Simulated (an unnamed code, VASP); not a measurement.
# Two plane-wave programs on CuRu2

```
Cu Ru
1.0
     0.00000    2.80210    2.80210
     2.80210    0.00000    2.80210
     2.80210    2.80210    0.00000
Cu Ru
1 2
Direct
  0.00000 0.00000 0.00000
  0.25000 0.25000 0.25000
  0.75000 0.75000 0.75000
```

Alike in both runs: task relaxation of cell and atoms; functional r2SCAN; k mesh 14 × 14 × 14; occupations gaussian, width 0.1 eV; no spin polarisation.

|  | VASP | unnamed code |
| --- | --- | --- |
| version | VASP 6.6.1 | unnamed code |
| potentials or method | VASP PAW PBE potentials, release 64 (Cu, Ru_pv) | scalar-relativistic, plane waves, PAW |
| plane-wave cutoff (eV) | 600 | 500 |
| valence electrons in the cell | 39 | 51 |

The unnamed code gave:

```
gap on the k mesh at the Fermi level, each at its own relaxed structure (eV)  : none
relaxed volume (Å³/atom)                                                      : 14.67
relaxed length of the cell vector where the two differ most in proportion (Å) : 3.963
```

**Question.** Which values does VASP return?

**Answer.** gap on the k mesh at the Fermi level, each at its own relaxed structure (eV): none; relaxed volume (Å³/atom): 14.72; relaxed length of the cell vector where the two differ most in proportion (Å): 3.967.

VASP's potentials were made for PBE, not for r2SCAN. A gap of «none» marks a metal or a gap that the smearing closes. VASP's potentials hold 39 valence electrons a cell and the unnamed code's 51, so a difference there can come from the potentials and not from the codes.

Time and hardware:

|  | VASP | unnamed code |
| --- | --- | --- |
| wall time | not given | 38 s |
| run on | 1 core | 1 thread |
| processor | AMD EPYC 7R13 | Arm Neoverse V1 |
| launch command | `mpirun -np 1 vasp_std > vasp.out` | `dft run input.yaml --threads 1 --pin off --max-ram 2560MiB --backend cpu --events-out ev --progress --plain --runs-dir out` |

Each time is that of a single run on a host shared with other jobs, which can slow it. The unnamed code's time covers its whole relaxation, of 2 steps. The unnamed code was a development build. These times show the scale of the cost.
